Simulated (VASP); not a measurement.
# Cr (I4/mmm) in VASP: single point with LDA

Aim: the single point of Cr with LDA.

Program: VASP 6.6.1. These are calculated values, not measurements. Logs are shortened: lines on timing, memory, paths and dates and some standing lists are left out, and cuts for length are marked.

### Step 1. The cell of the first run

It takes space group I4/mmm (No. 139, tetragonal). The conventional cell has a = 2.855 Å, b = 2.855 Å, c = 2.942 Å, α = 90.00°, β = 90.00°, γ = 90.00°. Within 3.3 Å of Cr (site symmetry 4/mmm) lie 14 Cr at 2.50 to 2.94 Å.

### Step 2. Single point, LDA, collinear spin, ferromagnetic start (stretched by +2 % along [0.0, 0.0, 1.0] at fixed volume)

File INCAR:

```
PREC = Accurate
ENCUT = 500
EDIFF = 1E-6
ISMEAR = -1
SIGMA = 0.05
LREAL = False
LASPH = True
NELM = 200
ALGO = Normal
ISIF = 2
LWAVE = False
LCHARG = False
ISPIN = 2
MAGMOM = 3
LORBIT = 11
LMAXMIX = 4
GGA = CA
NBANDS = 16
GGA_COMPAT = False
```

File KPOINTS:

```
regular mesh
0
Gamma
  12 12 12
```

File POSCAR:

```
Cr
1.0
   -1.4277432496      1.4277432496      1.4707890000
    1.4277432496     -1.4277432496      1.4707890000
    1.4277432496      1.4277432496     -1.4707890000
Cr
1
Direct
    0.0000000000      0.0000000000      0.0000000000
```

Potentials or basis: VASP PAW LDA potentials, release 64 (Cr_pv).

On the command line:

```console
cat potpaw_LDA.64/Cr_pv/POTCAR > POTCAR
mpirun -np 1 vasp_std > vasp.out
```

OUTCAR:

```text
PREC = Accurate
   ENCUT = 500
   EDIFF = 1E-6
   ISMEAR = -1
   LREAL = False
   LASPH = True
   NELM = 200
   ISIF = 2
   ISPIN = 2
   LORBIT = 11
   GGA = CA

 ion  position               nearest neighbor table
   1  0.000  0.000  0.000-

  LATTYP: Found a body centered tetragonal cell.
 ALAT       =     2.8554864992
 C/A-ratio  =     1.0301495037

  Lattice vectors:

 A1 = (  -1.4277432496,   1.4277432496,   1.4707890000)
 A2 = (   1.4277432496,  -1.4277432496,   1.4707890000)
 A3 = (   1.4277432496,   1.4277432496,  -1.4707890000)

Analysis of symmetry for initial positions (statically):
=====================================================================
 Subroutine PRICEL returns:
 Original cell was already a primitive cell.

 Routine SETGRP: Setting up the symmetry group for a
 body centered tetragonal supercell.

 Subroutine GETGRP returns: Found 16 space group operations
 (whereof 16 operations were pure point group operations)
 out of a pool of 16 trial point group operations.

The static configuration has the point symmetry D_4h.

Analysis of symmetry for dynamics (positions and initial velocities):
=====================================================================
 Subroutine PRICEL returns:
 Original cell was already a primitive cell.

 Routine SETGRP: Setting up the symmetry group for a
 body centered tetragonal supercell.

 Subroutine GETGRP returns: Found 16 space group operations
 (whereof 16 operations were pure point group operations)
 out of a pool of 16 trial point group operations.

The dynamic configuration has the point symmetry D_4h.

Analysis of structural, dynamic, and magnetic symmetry:
=====================================================================
 Subroutine PRICEL returns:
 Original cell was already a primitive cell.

 Routine SETGRP: Setting up the symmetry group for a
 body centered tetragonal supercell.

 Subroutine GETGRP returns: Found 16 space group operations
 (whereof 16 operations were pure point group operations)
 out of a pool of 16 trial point group operations.

The overall configuration has the point symmetry D_4h.

 Subroutine INISYM returns: Found 16 space group operations
 (whereof 16 operations are pure point group operations),
 and found     1 'primitive' translations

----------------------------------------------------------------------------------------

                                     Primitive cell

  volume of cell :      11.9925

  direct lattice vectors                    reciprocal lattice vectors
    -1.427743250  1.427743250  1.470789000     0.000000000  0.350203022  0.339953590
     1.427743250 -1.427743250  1.470789000     0.350203022  0.000000000  0.339953590
     1.427743250  1.427743250 -1.470789000     0.350203022  0.350203022  0.000000000

  length of vectors
     2.498023590  2.498023590  2.498023590     0.488068232  0.488068232  0.495261863

  position of ions in fractional coordinates (direct lattice)
     0.000000000  0.000000000  0.000000000

  ion indices of the primitive-cell ions
   primitive index   ion index
                 1           1

----------------------------------------------------------------------------------------

 KPOINTS: regular mesh

Automatic generation of k-mesh.
 Grid dimensions read from file:
 generate k-points for:   12   12   12

 Generating k-lattice:

  Cartesian coordinates                     Fractional coordinates (reciprocal lattice)
     0.000000000  0.029183585  0.028329466     0.083333333  0.000000000 -0.000000000
     0.029183585  0.000000000  0.028329466     0.000000000  0.083333333 -0.000000000
     0.029183585  0.029183585  0.000000000     0.000000000  0.000000000  0.083333333

  Length of vectors
     0.040672353  0.040672353  0.041271822

  Shift w.r.t. Gamma in fractional coordinates (k-lattice)
     0.000000000  0.000000000  0.000000000

 Subroutine IBZKPT returns following result:
 ===========================================

 Found    163 irreducible k-points:

 Following reciprocal coordinates:
            Coordinates               Weight
  0.000000  0.000000  0.000000      1.000000
  0.083333  0.000000 -0.000000      8.000000
  0.166667  0.000000 -0.000000      8.000000
  0.250000  0.000000  0.000000      8.000000
  0.333333  0.000000 -0.000000      8.000000
  0.416667  0.000000 -0.000000      8.000000
[... 16 lines left out ...]
  0.500000  0.166667  0.000000     16.000000
 -0.416667  0.166667  0.000000     16.000000
 [... further k-points ...]
   k-points           NKPTS =    163   k-points in BZ     NKDIM =    163   number of bands    NBANDS=     16
   number of dos      NEDOS =    301   number of ions     NIONS =      1
   total plane-waves  NPLWV =   5832
   dimension x,y,z NGX =    18 NGY =   18 NGZ =   18
   dimension x,y,z NGXF=    36 NGYF=   36 NGZF=   36
   ions per type =               1
   NGX,Y,Z   is equivalent  to a cutoff of  11.98, 11.98, 11.98 a.u.
   NGXF,Y,Z  is equivalent  to a cutoff of  23.96, 23.96, 23.96 a.u.
 SYSTEM =  unknown system
   PREC   = accura    normal or accurate (medium, high low for compatibility)
   ISTART =      0    job   : 0-new  1-cont  2-samecut
   ICHARG =      2    charge: 1-file 2-atom 10-const
   ISPIN  =      2    spin polarized calculation?
   LNONCOLLINEAR =      F non collinear calculations
   LSORBIT =      F    spin-orbit coupling
   LASPH  =      T    aspherical Exc in radial PAW
   ENCUT  =  500.0 eV  36.75 Ry    6.06 a.u.   4.55  4.55  4.55*2*pi/ulx,y,z
   NELM   =    200;   NELMIN=  2; NELMDL= -5     # of ELM steps
   EDIFF  = 0.1E-05   stopping-criterion for ELM
   LREAL  =      F    real-space projection
   EDIFFG = 0.1E-04   stopping-criterion for IOM
   NSW    =      0    number of steps for IOM
   IBRION =     -1    ionic relax: 0-MD 1-quasi-New 2-CG
   NFREE  =      0    steps in history (QN), initial steepest desc. (CG)
   ISIF   =      2    stress and relaxation
   ISYM   =      2    0-nonsym 1-usesym 2-fastsym
   POTIM  = 0.5000    time-step for ionic-motion
   TEBEG  =    0.0;   TEEND  =   0.0 temperature during run
   PSTRESS=    0.0 pullay stress
   NELECT =      12.0000    total number of electrons
   NUPDOWN=      -1.0000    fix difference up-down
   EMIN   =  10.00;   EMAX   =-10.00  energy-range for DOS
   EFERMI =   0.00;   METHOD = LEGACY
   ISMEAR =    -1;   SIGMA  =   0.05  broadening in eV -4-tet -1-fermi 0-gaus
   EFERMI_NEDOS =   21; number of points for ismear=-14 and -15
   IALGO  =     38    algorithm
   IMIX   =      4    mixing-type and parameters
     AMIX     =   0.40;   BMIX     =  1.00
     AMIX_MAG =   1.60;   BMIX_MAG =  1.00
  volume/ion in A,a.u.               =      11.99        80.93
  Fermi-wavevector in a.u.,A,eV,Ry     =   1.637439  3.094310 36.480015  2.681205
  Thomas-Fermi vector in A             =   2.728578
   LORBIT       =     11    0 simple, 1 ext, 2 COOP (PROOUT), +10 PAW based schemes
   GGA     = CA    functional components
   LHFCALC =     F    Hartree Fock is set to
   AEXX    =    0.0000 exact exchange contribution
   IVDW    =     0    specifies the selected vdW correction
   LEPSILON=     F    determine dielectric tensor
   LRPA    =     F    only Hartree local field effects (RPA)
 spin polarized calculation
  energy-cutoff  :      500.00
  volume of cell :       11.99
 maximum number of plane-waves:       329
   NGX =  9   NGY =  9   NGZ =  9

 number of electron      11.9999989 magnetization       0.0001856

 number of electron      11.9999989 magnetization      -0.0000988

 Free energy of the ion-electron system (eV)
  ---------------------------------------------------
  ext. energy  EPLUGINS =         0.00000000
  ---------------------------------------------------
  free energy    TOTEN  =       -10.53091321 eV

  energy without entropy =      -10.52580359  energy(sigma->0) =      -10.52835840

 E-fermi :  10.2382     XC(G=0): -13.7808

 val. band max:       10.2115072925   @ k =  -0.2500  -0.2500   0.1667
 cond. band min:      10.2506947969   @ k =   0.4167   0.4167   0.0833
 fundamental gap:      0.0391875044
 Fermi energy:        10.2382431345

 spin component 1

 k-point     1 :       0.0000    0.0000    0.0000
  band No.  band energies     occupation
      1     -32.1132      1.00000
      2     -32.0998      1.00000
      3     -32.0998      1.00000
      4       2.6058      1.00000
      5       9.3326      1.00000
      6       9.3326      1.00000
[... 8 lines left out ...]
     15      39.6039      0.00000
     16      43.2769      0.00000

 k-point     2 :       0.0833    0.0000   -0.0000
  band No.  band energies     occupation
      1     -32.1658      1.00000
      2     -32.1174      1.00000
      3     -32.1059      1.00000
      4       2.8969      1.00000
      5       9.3073      1.00000
      6       9.3162      1.00000
[... 8 lines left out ...]
     15      39.8431      0.00000
     16      41.1906      0.00000

 k-point     3 :       0.1667    0.0000   -0.0000
  band No.  band energies     occupation
      1     -32.3237      1.00000
      2     -32.1652      1.00000
      3     -32.1064      1.00000
      4       3.7134      1.00000
      5       9.0543      1.00000
      6       9.2106      1.00000
[... 8 lines left out ...]
     15      38.2772      0.00000
     16      38.8182      0.00000
[... 362 lines left out ...]
 k-point    23 :       0.5000    0.1667    0.0000
  band No.  band energies     occupation
      1     -32.8415      1.00000
      2     -32.4121      1.00000
      3     -32.1731      1.00000
      4       6.6658      1.00000
      5       8.1114      1.00000
      6       9.1952      1.00000
[... 8 lines left out ...]
     15      39.0715      0.00000
     16      42.6884      0.00000

 k-point    24 :      -0.4167    0.1667    0.0000
  band No.  band energies     occupation
      1     -32.7467      1.00000
      2     -32.3418      1.00000
      3     -32.1701      1.00000
      4       6.4192      1.00000
      5       8.2593      1.00000
      6       8.7044      1.00000
[... 8 lines left out ...]
     15      38.9404      0.00000
     16      42.5756      0.00000

 [... further k-points ...]

 spin component 2

 k-point     1 :       0.0000    0.0000    0.0000
  band No.  band energies     occupation
      1     -32.1132      1.00000
      2     -32.0998      1.00000
      3     -32.0998      1.00000
      4       2.6057      1.00000
      5       9.3325      1.00000
      6       9.3325      1.00000
[... 8 lines left out ...]
     15      39.6038      0.00000
     16      43.2768      0.00000

 k-point     2 :       0.0833    0.0000   -0.0000
  band No.  band energies     occupation
      1     -32.1657      1.00000
      2     -32.1173      1.00000
      3     -32.1059      1.00000
      4       2.8967      1.00000
      5       9.3073      1.00000
      6       9.3161      1.00000
[... 8 lines left out ...]
     15      39.8431      0.00000
     16      41.1887      0.00000

 k-point     3 :       0.1667    0.0000   -0.0000
  band No.  band energies     occupation
      1     -32.3237      1.00000
      2     -32.1652      1.00000
      3     -32.1064      1.00000
      4       3.7133      1.00000
      5       9.0542      1.00000
      6       9.2106      1.00000
[... 8 lines left out ...]
     15      38.2771      0.00000
     16      38.8180      0.00000
[... 362 lines left out ...]
 k-point    23 :       0.5000    0.1667    0.0000
  band No.  band energies     occupation
      1     -32.8415      1.00000
      2     -32.4121      1.00000
      3     -32.1731      1.00000
      4       6.6657      1.00000
      5       8.1113      1.00000
      6       9.1951      1.00000
[... 8 lines left out ...]
     15      39.0715      0.00000
     16      42.6883      0.00000

 k-point    24 :      -0.4167    0.1667    0.0000
  band No.  band energies     occupation
      1     -32.7467      1.00000
      2     -32.3418      1.00000
      3     -32.1701      1.00000
      4       6.4191      1.00000
      5       8.2592      1.00000
      6       8.7043      1.00000
[... 8 lines left out ...]
     15      38.9403      0.00000
     16      42.5755      0.00000

 [... further k-points ...]

------------------------ aborting loop because EDIFF is reached ----------------------------------------

  FORCE on cell =-STRESS in cart. coord.  units (eV):
  Direction    XX          YY          ZZ          XY          YZ          ZX
  --------------------------------------------------------------------------------------
  -------------------------------------------------------------------------------------
  Total       -1.6178761     -1.6178761     -2.3383163      0.0000000      0.0000000      0.0000000
  in kB     -216.1450271   -216.1450271   -312.3944024      0.0000000      0.0000000      0.0000000
  external PRESSURE =    -248.2281522 kB  Pullay stress =       0.0000000 kB

 VOLUME and BASIS-vectors are now :
 -----------------------------------------------------------------------------
  energy-cutoff  :      500.00
  volume of cell :       11.99
      direct lattice vectors                 reciprocal lattice vectors
    -1.427743250  1.427743250  1.470789000     0.000000000  0.350203022  0.339953590
     1.427743250 -1.427743250  1.470789000     0.350203022  0.000000000  0.339953590
     1.427743250  1.427743250 -1.470789000     0.350203022  0.350203022  0.000000000

 POSITION                                       TOTAL-FORCE (eV/Angst)
 -----------------------------------------------------------------------------------
      0.00000      0.00000      0.00000         0.000000     -0.000000      0.000000
 -----------------------------------------------------------------------------------
    total drift:                                0.000000      0.000000      0.000000

  FREE ENERGIE OF THE ION-ELECTRON SYSTEM (eV)
  ---------------------------------------------------
  free  energy   TOTEN  =       -10.5309132065 eV

  energy  without entropy=      -10.5258035921  energy(sigma->0) =      -10.52835840

 total charge

# of ion       s       p       d       tot
------------------------------------------
    1        0.415   6.372   4.200  10.987

 magnetization (x)

# of ion       s       p       d       tot
------------------------------------------
    1        0.000  -0.000  -0.000  -0.000
```

Run time: 30 s. Hardware: 1 thread of Intel Xeon (Emerald Rapids), shared host; peak memory 0.15 GiB.

What came out:

```
Free energy                                           : -10.5309 eV
Pressure                                              : -24.8 GPa
Band gap on the k mesh                                : zero (filled and empty bands overlap)
Net moment                                            : 0.00 μB per cell
Valence electrons inside the program's atomic spheres : Cr 10.99
```

Stress tensor (GPa, compression positive):
```
-21.61   0.00   0.00
  0.00 -21.61   0.00
  0.00   0.00 -31.24
```

Caveat: the stress differs along the axes, from -31 to -22 GPa; an empty level that is flat over the whole mesh can mark a ghost state of the potentials, or a narrow d or f band; the moments typed at the start vanished in this run.

The gap in the log of VASP goes by the Fermi energy; the results here count the filled bands.